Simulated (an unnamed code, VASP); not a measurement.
# RbMgSbO3: VASP beside the unnamed code

```
Sb Rb Mg O
1.0
     3.10053    1.79009    3.71865
    -3.10053    1.79009    3.71865
     0.00000   -3.58018    3.71865
Sb Rb Mg O
1 1 1 3
Direct
  0.57013 0.57013 0.57013
  0.89528 0.89528 0.89528
  0.31854 0.31854 0.31854
  0.49465 0.96726 0.49465
  0.96726 0.49465 0.49465
  0.49465 0.49465 0.96726
```

Alike in both runs: task single point; functional PBE; k mesh 6 × 6 × 6; occupations fermi-dirac, width 0.05 eV; no spin polarisation.

|  | VASP | unnamed code |
| --- | --- | --- |
| version | VASP 6.6.1 | unnamed code |
| potentials or method | VASP PAW PBE potentials, release 64 (Sb_d_GW, Rb_sv, Mg_sv, O) | unnamed-code PAW |
| plane-wave cutoff (eV) | 840 | 420 |
| valence electrons in the cell | 52 | 52 |

```csv
,VASP,unnamed code,unnamed code less VASP
gap on the k mesh at the Fermi level (eV),2.77,2.77,-0.002
least direct gap on the mesh (eV),2.81,2.82,+0.004
pressure (GPa),4.0,3.9,-0.12
"traceless stress, the component that is largest in VASP (GPa)",0.32,0.45,+0.128
rms of the force components (eV/Å),0.211,0.189,-0.0221
```

Atom by atom the forces differ by 0.022 eV/Å (rms over components).

Spin-orbit coupling is off throughout.

Run times:

|  | VASP | unnamed code |
| --- | --- | --- |
| wall time | not given | 7.1 s |
| run on | 1 core | 2 threads |
| processor | Intel Xeon Platinum 8559C (Emerald Rapids) | Arm Neoverse V1 |
| launch command | `mpirun -np 1 vasp_std > vasp.out` | `dft run input.yaml --threads 2 --pin off --max-ram 5120MiB --backend cpu --events-out ev --progress --plain --runs-dir out` |

Each run was timed once on a host shared with other jobs, which can slow it. A time includes anything else that the run computed. The unnamed code was a development build.
